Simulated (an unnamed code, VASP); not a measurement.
**AlRu in VASP and in the unnamed code**

```xyz
2
Lattice="3.0040 0.0000 0.0000 0.0000 3.0040 0.0000 0.0000 0.0000 3.0040" Properties=species:S:1:pos:R:3 pbc="T T T"
Al    0.0000    0.0000    0.0000
Ru    1.5020    1.5020    1.5020
```

Alike in both runs: functional PBE; k mesh 14 × 14 × 14; occupations gaussian, width 0.1 eV; no spin polarisation.

The unnamed code relaxed the structure, and its values are those at the end. VASP's run is a single point on that final structure, the one shown.

|  | VASP | unnamed code |
| --- | --- | --- |
| version | VASP 6.6.1 | unnamed code |
| potentials or method | VASP PAW PBE potentials, release 64 (Al, Ru_pv), cutoff 520 eV | scalar-relativistic, plane waves, PAW |
| valence electrons in the cell | 17 | 19 |

|  | VASP | unnamed code | unnamed code less VASP |
| --- | --- | --- | --- |
| gap on the k mesh at the Fermi level (eV) | none | none | - |
| pressure (GPa) | 0.0 | 0.0 | +0.04 |

A gap of «none» marks a metal or a gap that the smearing closes. VASP's potentials hold 17 valence electrons a cell and the unnamed code's 19, so a difference there can come from the potentials and not from the codes.
